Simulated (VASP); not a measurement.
# Hf (Im-3m) in VASP: single point with LDA

Aim: the single point of Hf with LDA.

Program: VASP 6.6.1. These are calculated values, not measurements. Logs are shortened: lines on timing, memory, paths and dates and some standing lists are left out, and cuts for length are marked.

### Step 1. The cell of the first run

Symmetry: Im-3m, No. 229, cubic system. The conventional cell has a = 3.502 Å, b = 3.502 Å, c = 3.502 Å, α = 90.00°, β = 90.00°, γ = 90.00°. Within 4.0 Å of Hf (site symmetry m-3m) lie 14 Hf at 3.03 to 3.50 Å.

This isn't the form of Hf at room conditions, which is hcp.

### Step 2. Single point, LDA

The input, INCAR:

```
SYSTEM = Hf
PREC     = Accurate       ! precision mode
ENCUT    = 500            ! plane-wave cutoff, eV
EDIFF    = 1E-6           ! SCF threshold, eV
ISMEAR   = 0              ! smearing method
SIGMA    = 0.1            ! smearing width, eV
LREAL    = .False.        ! projectors in reciprocal space
LASPH    = .True.         ! aspherical terms in the spheres
NELM     = 120            ! most SCF steps
ALGO     = Normal         ! electronic algorithm
ISIF     = 2              ! what is computed and relaxed
LWAVE    = .False.        ! write WAVECAR
LCHARG   = .False.        ! write CHGCAR
NBANDS   = 11             ! bands
GGA_COMPAT= .False.
```

The input, KPOINTS:

```
Automatic mesh
0
Gamma
  16 16 16
  0 0 0
```

The input, POSCAR:

```
Hf
1.0
   -1.7511267994      1.7511267994      1.7511267994
    1.7511267994     -1.7511267994      1.7511267994
    1.7511267994      1.7511267994     -1.7511267994
Hf
1
Direct
    0.0000000000      0.0000000000      0.0000000000
```

Potentials or basis: VASP PAW LDA potentials, release 64 (Hf_pv).

Launch:

```
$ cat potpaw_LDA.64/Hf_pv/POTCAR > POTCAR
$ mpirun -np 1 vasp_std > vasp.out
```

OUTCAR:

```text
SYSTEM = Hf
   PREC = Accurate
   ENCUT = 500
   EDIFF = 1E-6
   ISMEAR = 0
   LREAL = .False.
   LASPH = .True.
   NELM = 120
   ISIF = 2

 ion  position               nearest neighbor table
   1  0.000  0.000  0.000-

  LATTYP: Found a body centered cubic cell.
 ALAT       =     3.5022535988

  Lattice vectors:

 A1 = (  -1.7511267994,   1.7511267994,   1.7511267994)
 A2 = (   1.7511267994,  -1.7511267994,   1.7511267994)
 A3 = (   1.7511267994,   1.7511267994,  -1.7511267994)

Analysis of symmetry for initial positions (statically):
=====================================================================
 Subroutine PRICEL returns:
 Original cell was already a primitive cell.

 Routine SETGRP: Setting up the symmetry group for a
 body centered cubic supercell.

 Subroutine GETGRP returns: Found 48 space group operations
 (whereof 48 operations were pure point group operations)
 out of a pool of 48 trial point group operations.

The static configuration has the point symmetry O_h .

Analysis of symmetry for dynamics (positions and initial velocities):
=====================================================================
 Subroutine PRICEL returns:
 Original cell was already a primitive cell.

 Routine SETGRP: Setting up the symmetry group for a
 body centered cubic supercell.

 Subroutine GETGRP returns: Found 48 space group operations
 (whereof 48 operations were pure point group operations)
 out of a pool of 48 trial point group operations.

The dynamic configuration has the point symmetry O_h .

 Subroutine INISYM returns: Found 48 space group operations
 (whereof 48 operations are pure point group operations),
 and found     1 'primitive' translations

----------------------------------------------------------------------------------------

                                     Primitive cell

  volume of cell :      21.4789

  direct lattice vectors                    reciprocal lattice vectors
    -1.751126799  1.751126799  1.751126799     0.000000000  0.285530437  0.285530437
     1.751126799 -1.751126799  1.751126799     0.285530437  0.000000000  0.285530437
     1.751126799  1.751126799 -1.751126799     0.285530437  0.285530437  0.000000000

  length of vectors
     3.033040587  3.033040587  3.033040587     0.403801016  0.403801016  0.403801016

  position of ions in fractional coordinates (direct lattice)
     0.000000000  0.000000000  0.000000000

  ion indices of the primitive-cell ions
   primitive index   ion index
                 1           1
[... 80 lines left out ...]
   POTIM  = 0.5000    time-step for ionic-motion
   TEBEG  =    0.0;   TEEND  =   0.0 temperature during run
   PSTRESS=    0.0 pullay stress
   NELECT =      10.0000    total number of electrons
   NUPDOWN=      -1.0000    fix difference up-down
   EMIN   =  10.00;   EMAX   =-10.00  energy-range for DOS
   EFERMI =   0.00;   METHOD = LEGACY
   ISMEAR =     0;   SIGMA  =   0.10  broadening in eV -4-tet -1-fermi 0-gaus
   EFERMI_NEDOS =   21; number of points for ismear=-14 and -15
   IALGO  =     38    algorithm
   IMIX   =      4    mixing-type and parameters
     AMIX     =   0.40;   BMIX     =  1.00
     AMIX_MAG =   1.60;   BMIX_MAG =  1.00
  volume/ion in A,a.u.               =      21.48       144.95
  Fermi-wavevector in a.u.,A,eV,Ry     =   1.268831  2.397744 21.904469  1.609933
  Thomas-Fermi vector in A             =   2.401905
   LORBIT       =      0    0 simple, 1 ext, 2 COOP (PROOUT), +10 PAW based schemes
   GGA     = CA    functional components
   LHFCALC =     F    Hartree Fock is set to
   AEXX    =    0.0000 exact exchange contribution
   IVDW    =     0    specifies the selected vdW correction
   LEPSILON=     F    determine dielectric tensor
   LRPA    =     F    only Hartree local field effects (RPA)
 non-spin polarized calculation
 Gauss-broadening in eV      SIGMA  =   0.10
  energy-cutoff  :      500.00
  volume of cell :       21.48
 maximum number of plane-waves:       560
 NGX is ok and might be reduce to    24

 number of electron      10.0000000 magnetization

 number of electron       9.9999998 magnetization

 Free energy of the ion-electron system (eV)
  ---------------------------------------------------
  ext. energy  EPLUGINS =         0.00000000
  ---------------------------------------------------
  free energy    TOTEN  =       -10.53625424 eV

  energy without entropy =      -10.52828798  energy(sigma->0) =      -10.53227111

 E-fermi :   4.7348     XC(G=0): -11.6552

 val. band max:        4.7243741104   @ k =   0.2500   0.2500   0.0000
 cond. band min:       4.7419128164   @ k =  -0.4375  -0.4375   0.1250
 fundamental gap:      0.0175387060
 Fermi energy:         4.7348360688

 k-point     1 :       0.0000    0.0000    0.0000
  band No.  band energies     occupation
      1     -24.7849      2.00000
      2     -24.7849      2.00000
      3     -24.7849      2.00000
      4      -2.3699      2.00000
      5       6.2025      0.00000
      6       6.2025      0.00000
      7       6.2025      0.00000
      8       9.1167      0.00000
      9       9.1167      0.00000
     10      17.1955      0.00000
     11      18.2940      0.00000
[... 309 lines left out ...]
 k-point    24 :       0.2500    0.1875    0.0000
  band No.  band energies     occupation
      1     -25.5378      2.00000
      2     -25.0956      2.00000
      3     -24.8672      2.00000
      4       1.5901      2.00000
      5       4.2192      2.00000
      6       4.7483      0.84933
      7       8.5128      0.00000
      8       9.8841      0.00000
      9      11.4377      0.00000
     10      16.1991      0.00000
     11      17.2135      0.00000

 [... further k-points ...]

------------------------ aborting loop because EDIFF is reached ----------------------------------------

  FORCE on cell =-STRESS in cart. coord.  units (eV):
  Direction    XX          YY          ZZ          XY          YZ          ZX
  --------------------------------------------------------------------------------------
  -------------------------------------------------------------------------------------
  Total       -0.6999819     -0.6999819     -0.6999819      0.0000000      0.0000000      0.0000000
  in kB      -52.2137180    -52.2137180    -52.2137180      0.0000000      0.0000000      0.0000000
  external PRESSURE =     -52.2137180 kB  Pullay stress =       0.0000000 kB

 VOLUME and BASIS-vectors are now :
 -----------------------------------------------------------------------------
  energy-cutoff  :      500.00
  volume of cell :       21.48
      direct lattice vectors                 reciprocal lattice vectors
    -1.751126799  1.751126799  1.751126799     0.000000000  0.285530437  0.285530437
     1.751126799 -1.751126799  1.751126799     0.285530437  0.000000000  0.285530437
     1.751126799  1.751126799 -1.751126799     0.285530437  0.285530437  0.000000000

 POSITION                                       TOTAL-FORCE (eV/Angst)
 -----------------------------------------------------------------------------------
      0.00000      0.00000      0.00000        -0.000000      0.000000      0.000000
 -----------------------------------------------------------------------------------
    total drift:                                0.000000      0.000000      0.000000

  FREE ENERGIE OF THE ION-ELECTRON SYSTEM (eV)
  ---------------------------------------------------
  free  energy   TOTEN  =       -10.5362542362 eV

  energy  without entropy=      -10.5282879818  energy(sigma->0) =      -10.53227111
```

OSZICAR:

```text
N       E                     dE             d eps       ncg     rms          rms(c)
DAV:   1     0.116680630794E+02    0.11668E+02   -0.55805E+03  3222   0.815E+02
DAV:   2    -0.104803631280E+02   -0.22148E+02   -0.21454E+02  4061   0.152E+02
DAV:   3    -0.108743095913E+02   -0.39395E+00   -0.39137E+00  4057   0.140E+01
DAV:   4    -0.108756128954E+02   -0.13033E-02   -0.13032E-02  3583   0.968E-01
DAV:   5    -0.108756196670E+02   -0.67717E-05   -0.67713E-05  3966   0.610E-02    0.447E+01
DAV:   6    -0.106230992249E+02    0.25252E+00   -0.20935E-01  3550   0.323E+00    0.261E+01
DAV:   7    -0.105399381585E+02    0.83161E-01   -0.28751E-01  3595   0.363E+00    0.117E+00
DAV:   8    -0.105362156756E+02    0.37225E-02   -0.19428E-02  3505   0.981E-01    0.155E-01
DAV:   9    -0.105362550020E+02   -0.39326E-04   -0.45575E-04  4003   0.142E-01    0.346E-02
DAV:  10    -0.105362557332E+02   -0.73121E-06   -0.27196E-05  3594   0.369E-02    0.196E-02
DAV:  11    -0.105362542308E+02    0.15024E-05   -0.47958E-06  3596   0.158E-02    0.241E-03
DAV:  12    -0.105362542362E+02   -0.53947E-08   -0.49282E-08  1987   0.218E-03
   1 F= -.10536254E+02 E0= -.10532271E+02  d E =-.796625E-02
```

It used 23 s of CPU time on 1 thread of Intel Xeon 8481C (shared host).

What came out:

- Free energy: -10.5363 eV
- Pressure: -5.2 GPa
- Band gap on the k mesh: zero (bands 5 and 6 overlap by 2.28 eV)

Levels at points of the mesh, in eV from the Fermi level:
```
           k point  band 2  band 3  band 4  band 5  band 6  band 7  band 8  band 9
(0.00, 0.00, 0.00)  -29.52  -29.52   -7.10    1.47    1.47    1.47    4.38    4.38
(0.50, 0.00, 0.00)  -29.83  -29.53   -3.50   -0.63    1.37    4.22    5.26    7.90
(0.50, 0.50, 0.50)  -30.19  -30.19   -2.76   -2.76    7.01    7.01    7.01    7.64
```

Caveat: the cell stands under tension; spin-orbit coupling is left out, which moves the levels of the heavy elements.
